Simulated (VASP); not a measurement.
# SnGe7 (P-4m2) in VASP: relaxation of cell and atoms with PBE

Aim: the relaxation of cell and atoms of SnGe7 with PBE.

Program: VASP 6.6.1. These are calculated values, not measurements. Logs are shortened: lines on timing, memory, paths and dates and some standing lists are left out, and cuts for length are marked.

### Step 1. The cell of the first run

The structure is tetragonal, space group P-4m2 (No. 115). The conventional cell has a = 4.207 Å, b = 4.207 Å, c = 11.626 Å, α = 90.00°, β = 90.00°, γ = 90.00°. Within 3.5 Å of Sn (site symmetry -4m2) lie 4 Ge at 2.65 Å. Ge (site symmetry 2mm) has 4 Ge at 2.53 Å within 3.3 Å. Ge (site symmetry 2mm) has 4 Ge at 2.52 to 2.53 Å within 3.3 Å. Ge (site symmetry 2mm) has 2 Ge at 2.53 Å and 2 Sn at 2.65 Å within 3.3 Å. Ge (site symmetry -4m2) has 4 Ge at 2.52 Å within 3.3 Å.

### Step 2. Relaxation of cell and atoms, PBE

The input, INCAR:

```
SYSTEM = SnGe7
PREC = Accurate
ENCUT = 600
EDIFF = 1E-7
ISMEAR = 0
SIGMA = 0.1
LREAL = .False.
LASPH = .True.
NELM = 80
ALGO = Fast
ISIF = 3
LWAVE = .False.
LCHARG = .False.
GGA = PE
IBRION = 2
NSW = 100
EDIFFG = -0.01
KPAR = 4
```

The input, KPOINTS:

```
Automatic mesh
0
Gamma
  8 8 4
  0 0 0
```

The input, POSCAR:

```
SnGe7
1.0
    4.2073017206      0.0000000000      0.0000000000
    0.0000000000      4.2073017206      0.0000000000
    0.0000000000      0.0000000000     11.6260199823
Sn Ge
1 7
Direct
    0.0000000000      0.0000000000      0.0000000000
    0.5000000000      0.5000000000      0.7409740649
    0.0000000000      0.5000000000      0.6197341934
    0.5000000000      0.5000000000      0.2590259351
    0.5000000000      0.0000000000      0.3802658066
    0.5000000000      0.0000000000      0.8612597797
    0.0000000000      0.5000000000      0.1387402203
    0.0000000000      0.0000000000      0.5000000000
```

Potentials or basis: VASP PAW PBE potentials, release 64 (Sn_d, Ge_d).

Launch:

```console
cat potpaw_PBE.64/Sn_d/POTCAR potpaw_PBE.64/Ge_d/POTCAR > POTCAR
mpirun -np 4 vasp_std > vasp.out
```

OUTCAR:

```text
SYSTEM = SnGe7
   PREC = Accurate
   ENCUT = 600
   EDIFF = 1E-7
   ISMEAR = 0
   LREAL = .False.
   LASPH = .True.
   NELM = 80
   ISIF = 3
   GGA = PE
   IBRION = 2
   NSW = 100
   EDIFFG = -0.01

 ion  position               nearest neighbor table
   1  0.000  0.000  0.000-   6 2.65   7 2.65   7 2.65   6 2.65
   2  0.500  0.500  0.741-   6 2.53   6 2.53   3 2.53   3 2.53
   3  0.000  0.500  0.620-   8 2.52   8 2.52   2 2.53   2 2.53
   4  0.500  0.500  0.259-   7 2.53   7 2.53   5 2.53   5 2.53
   5  0.500  0.000  0.380-   8 2.52   8 2.52   4 2.53   4 2.53
   6  0.500  0.000  0.861-   2 2.53   2 2.53   1 2.65   1 2.65
   7  0.000  0.500  0.139-   4 2.53   4 2.53   1 2.65   1 2.65
   8  0.000  0.000  0.500-   3 2.52   5 2.52   3 2.52   5 2.52

  LATTYP: Found a simple tetragonal cell.
 ALAT       =     4.2073017206
 C/A-ratio  =     2.7632959922

  Lattice vectors:

 A1 = (   4.2073017206,   0.0000000000,   0.0000000000)
 A2 = (   0.0000000000,   4.2073017206,   0.0000000000)
 A3 = (   0.0000000000,   0.0000000000,  11.6260199823)

Analysis of symmetry for initial positions (statically):
=====================================================================
 Subroutine PRICEL returns:
 Original cell was already a primitive cell.

 Routine SETGRP: Setting up the symmetry group for a
 simple tetragonal supercell.

 Subroutine GETGRP returns: Found  8 space group operations
 (whereof  8 operations were pure point group operations)
 out of a pool of 16 trial point group operations.

The static configuration has the point symmetry D_2d.

Analysis of symmetry for dynamics (positions and initial velocities):
=====================================================================
 Subroutine PRICEL returns:
 Original cell was already a primitive cell.

 Routine SETGRP: Setting up the symmetry group for a
 simple tetragonal supercell.

 Subroutine GETGRP returns: Found  8 space group operations
 (whereof  8 operations were pure point group operations)
 out of a pool of 16 trial point group operations.

The dynamic configuration has the point symmetry D_2d.

 Subroutine INISYM returns: Found  8 space group operations
 (whereof  8 operations are pure point group operations),
 and found     1 'primitive' translations

----------------------------------------------------------------------------------------

                                     Primitive cell

  volume of cell :     205.7967

  direct lattice vectors                    reciprocal lattice vectors
     4.207301721  0.000000000  0.000000000     0.237682027  0.000000000  0.000000000
     0.000000000  4.207301721  0.000000000     0.000000000  0.237682027  0.000000000
     0.000000000  0.000000000 11.626019982     0.000000000  0.000000000  0.086013958

  length of vectors
     4.207301721  4.207301721 11.626019982     0.237682027  0.237682027  0.086013958

  position of ions in fractional coordinates (direct lattice)
     0.000000000  0.000000000  0.000000000
     0.500000000  0.500000000  0.740974065
     0.000000000  0.500000000  0.619734193
     0.500000000  0.500000000  0.259025935
     0.500000000  0.000000000  0.380265807
     0.500000000  0.000000000  0.861259780
     0.000000000  0.500000000  0.138740220
     0.000000000  0.000000000  0.500000000

  ion indices of the primitive-cell ions
   primitive index   ion index
                 1           1
                 2           2
                 3           3
                 4           4
                 5           5
                 6           6
                 7           7
                 8           8

----------------------------------------------------------------------------------------

 KPOINTS: Automatic mesh

Automatic generation of k-mesh.
 Grid dimensions read from file:
 generate k-points for:    8    8    4

 Generating k-lattice:

  Cartesian coordinates                     Fractional coordinates (reciprocal lattice)
     0.029710253  0.000000000  0.000000000     0.125000000  0.000000000  0.000000000
     0.000000000  0.029710253  0.000000000     0.000000000  0.125000000  0.000000000
     0.000000000  0.000000000  0.021503490     0.000000000  0.000000000  0.250000000

  Length of vectors
     0.029710253  0.029710253  0.021503490

  Shift w.r.t. Gamma in fractional coordinates (k-lattice)
     0.000000000  0.000000000  0.000000000

 Subroutine IBZKPT returns following result:
 ===========================================

 Found     45 irreducible k-points:

 Following reciprocal coordinates:
            Coordinates               Weight
  0.000000  0.000000  0.000000      1.000000
  0.125000  0.000000  0.000000      4.000000
  0.250000  0.000000  0.000000      4.000000
  0.375000  0.000000  0.000000      4.000000
  0.500000  0.000000  0.000000      2.000000
  0.125000  0.125000  0.000000      4.000000
[... 16 lines left out ...]
  0.375000  0.125000  0.250000     16.000000
  0.500000  0.125000  0.250000      8.000000
 [... further k-points ...]
   k-points           NKPTS =     45   k-points in BZ     NKDIM =     45   number of bands    NBANDS=     67
   number of dos      NEDOS =    301   number of ions     NIONS =      8
   total plane-waves  NPLWV = 124416
   dimension x,y,z NGX =    36 NGY =   36 NGZ =   96
   dimension x,y,z NGXF=    72 NGYF=   72 NGZF=  192
   ions per type =               1   7
   NGX,Y,Z   is equivalent  to a cutoff of  14.22, 14.22, 13.73 a.u.
   NGXF,Y,Z  is equivalent  to a cutoff of  28.45, 28.45, 27.45 a.u.
 SYSTEM =  SnGe7
   PREC   = accura    normal or accurate (medium, high low for compatibility)
   ISTART =      0    job   : 0-new  1-cont  2-samecut
   ICHARG =      2    charge: 1-file 2-atom 10-const
   ISPIN  =      1    spin polarized calculation?
   LNONCOLLINEAR =      F non collinear calculations
   LSORBIT =      F    spin-orbit coupling
   LASPH  =      T    aspherical Exc in radial PAW
   ENCUT  =  600.0 eV  44.10 Ry    6.64 a.u.   8.40  8.40 23.22*2*pi/ulx,y,z
   NELM   =     80;   NELMIN=  2; NELMDL= -5     # of ELM steps
   EDIFF  = 0.1E-06   stopping-criterion for ELM
   LREAL  =      F    real-space projection
   EDIFFG = -.1E-01   stopping-criterion for IOM
   NSW    =    100    number of steps for IOM
   IBRION =      2    ionic relax: 0-MD 1-quasi-New 2-CG
   NFREE  =      1    steps in history (QN), initial steepest desc. (CG)
   ISIF   =      3    stress and relaxation
   ISYM   =      2    0-nonsym 1-usesym 2-fastsym
   POTIM  = 0.5000    time-step for ionic-motion
   TEBEG  =    0.0;   TEEND  =   0.0 temperature during run
   PSTRESS=    0.0 pullay stress
   NELECT =     112.0000    total number of electrons
   NUPDOWN=      -1.0000    fix difference up-down
   EMIN   =  10.00;   EMAX   =-10.00  energy-range for DOS
   EFERMI =   0.00;   METHOD = LEGACY
   ISMEAR =     0;   SIGMA  =   0.10  broadening in eV -4-tet -1-fermi 0-gaus
   EFERMI_NEDOS =   21; number of points for ismear=-14 and -15
   IALGO  =     68    algorithm
   IMIX   =      4    mixing-type and parameters
     AMIX     =   0.40;   BMIX     =  1.00
     AMIX_MAG =   1.60;   BMIX_MAG =  1.00
  volume/ion in A,a.u.               =      25.72       173.60
  Fermi-wavevector in a.u.,A,eV,Ry     =   1.336600  2.525807 24.306793  1.786499
  Thomas-Fermi vector in A             =   2.465214
   LORBIT       =      0    0 simple, 1 ext, 2 COOP (PROOUT), +10 PAW based schemes
   GGA     = PE    functional components
   LHFCALC =     F    Hartree Fock is set to
   AEXX    =    0.0000 exact exchange contribution
   IVDW    =     0    specifies the selected vdW correction
   LEPSILON=     F    determine dielectric tensor
   LRPA    =     F    only Hartree local field effects (RPA)
 conjugate gradient relaxation of ions
 non-spin polarized calculation
 RMM-DIIS sequential band-by-band and
 Gauss-broadening in eV      SIGMA  =   0.10
  energy-cutoff  :      600.00
  volume of cell :      205.80
 maximum number of plane-waves:      6926
 NGX is ok and might be reduce to    36

--------------------------------------- Ionic step        1  -------------------------------------------

 number of electron     111.9999982 magnetization

 Free energy of the ion-electron system (eV)
  ---------------------------------------------------
  ext. energy  EPLUGINS =         0.00000000
  ---------------------------------------------------
  free energy    TOTEN  =       -35.22790194 eV

  energy without entropy =      -35.22457422  energy(sigma->0) =      -35.22623808

------------------------ aborting loop because EDIFF is reached ----------------------------------------

  FORCE on cell =-STRESS in cart. coord.  units (eV):
  Direction    XX          YY          ZZ          XY          YZ          ZX
  --------------------------------------------------------------------------------------
  -------------------------------------------------------------------------------------
  Total       -1.4785823     -1.4785823      0.3080297      0.0000000      0.0000000      0.0000000
  in kB      -11.5111236    -11.5111236      2.3980862      0.0000000      0.0000000      0.0000000
  external PRESSURE =      -6.8747204 kB  Pullay stress =       0.0000000 kB
[... 107 lines left out ...]
  FREE ENERGIE OF THE ION-ELECTRON SYSTEM (eV)
  ---------------------------------------------------
  free  energy   TOTEN  =       -35.2445019003 eV

  energy  without entropy=      -35.2418358696  energy(sigma->0) =      -35.24316888

[... ionic steps 4 to 10 ...]

--------------------------------------- Ionic step       11  -------------------------------------------

 number of electron     112.0000065 magnetization

------------------------ aborting loop because EDIFF is reached ----------------------------------------

  FORCE on cell =-STRESS in cart. coord.  units (eV):
  Direction    XX          YY          ZZ          XY          YZ          ZX
  --------------------------------------------------------------------------------------
  -------------------------------------------------------------------------------------
  Total       -0.0292147     -0.0292147     -0.0406002      0.0000000      0.0000000      0.0000000
  in kB       -0.2302999     -0.2302999     -0.3200520      0.0000000      0.0000000      0.0000000
  external PRESSURE =      -0.2602172 kB  Pullay stress =       0.0000000 kB
[... 69 lines left out ...]
  energy  without entropy=      -35.2469695114  energy(sigma->0) =      -35.24847389

--------------------------------------- Ionic step       13  -------------------------------------------

 number of electron     112.0000063 magnetization

 Free energy of the ion-electron system (eV)
  ---------------------------------------------------
  ext. energy  EPLUGINS =         0.00000000
  ---------------------------------------------------
  free energy    TOTEN  =       -35.24999155 eV

  energy without entropy =      -35.24699158  energy(sigma->0) =      -35.24849156

 E-fermi :   4.5671     XC(G=0):  -9.5063

 val. band max:        4.4276241682   @ k =   0.0000   0.0000   0.2500
 cond. band min:       4.5766195116   @ k =   0.0000   0.0000   0.0000
 fundamental gap:      0.1489953433
 Fermi energy:         4.5671457745

 k-point     1 :       0.0000    0.0000    0.0000
  band No.  band energies     occupation
      1     -20.2059      2.00000
      2     -20.2059      2.00000
      3     -20.1909      2.00000
      4     -20.1909      2.00000
      5     -20.1861      2.00000
      6     -20.1776      2.00000
[... 1669 lines left out ...]
     66       9.0280      0.00000
     67       9.2889      0.00000

 [... further k-points ...]
[... 5 lines left out ...]
  --------------------------------------------------------------------------------------
  -------------------------------------------------------------------------------------
  Total       -0.0477443     -0.0477443     -0.0483514      0.0000000      0.0000000      0.0000000
  in kB       -0.3763988     -0.3763988     -0.3811849      0.0000000      0.0000000      0.0000000
  external PRESSURE =      -0.3779942 kB  Pullay stress =       0.0000000 kB
[... 23 lines left out ...]
  FREE ENERGIE OF THE ION-ELECTRON SYSTEM (eV)
  ---------------------------------------------------
  free  energy   TOTEN  =       -35.2499915490 eV

  energy  without entropy=      -35.2469915752  energy(sigma->0) =      -35.24849156

 reached required accuracy - stopping structural energy minimisation
```

Run time: 49 min. Hardware: 4 MPI ranks of Oxide Virtual Turin-like, shared host; peak memory 0.76 GiB.

What came out:

* Free energy: -35.2500 eV
* Relaxed volume: 25.40 Å³/atom
* Relaxed cell: a = 4.154 Å, b = 4.154 Å, c = 11.776 Å, α = 90.00°, β = 90.00°, γ = 90.00°
* Space group after relaxing (to 0.1 Å): P-4m2 (No. 115)
* Energy gained by relaxing: 2.8 meV/atom
* Ionic steps: 13
* Pressure after relaxing: 0.0 GPa
* Largest force after relaxing: 0.005 eV/Å
* Band gap on the k mesh: zero (bands 56 and 57 overlap by 0.29 eV)

Forces on the atoms (eV/Å):
```
Sn   0.000  0.000  0.000
Ge   0.000  0.000  0.003
Ge   0.000  0.000  0.005
Ge   0.000  0.000 -0.003
Ge   0.000  0.000 -0.005
Ge   0.000  0.000 -0.002
Ge   0.000  0.000  0.002
Ge   0.000  0.000  0.000
```

Step by step:
```csv
step,energy change (eV),largest force (eV/Å),pressure (GPa),volume (Å³)
1,0.0000,0.0894,-0.69,205.80
2,-0.0162,0.0404,0.16,202.52
3,-0.0166,0.0303,0.34,201.89
4,-0.0213,0.0288,0.12,202.68
5,-0.0219,0.0287,0.03,203.03
6,-0.0219,0.0288,0.01,203.08
7,-0.0219,0.0289,0.01,203.10
8,-0.0220,0.0120,0.05,203.15
9,-0.0220,0.0191,0.04,203.19
10,-0.0220,0.0193,-0.07,203.36
11,-0.0220,0.0192,-0.03,203.24
12,-0.0221,0.0108,-0.03,203.24
13,-0.0221,0.0046,-0.04,203.23
```

Final structure:
```xyz
8
Lattice="4.1542 0.0000 0.0000 0.0000 4.1542 0.0000 0.0000 0.0000 11.7763" Properties=species:S:1:pos:R:3 pbc="T T T"
Sn    0.0000    0.0000    0.0000
Ge    2.0771    2.0771    8.7310
Ge    0.0000    2.0771    7.3080
Ge    2.0771    2.0771    3.0453
Ge    2.0771    0.0000    4.4683
Ge    2.0771    0.0000   10.1456
Ge    0.0000    2.0771    1.6307
Ge    0.0000    0.0000    5.8882
```

Caveat: semilocal functionals underestimate gaps, and a narrow one can read as zero; spin-orbit coupling is left out, which moves the levels of the heavy elements.

The gap in the log of VASP goes by the Fermi energy; the results here count the filled bands.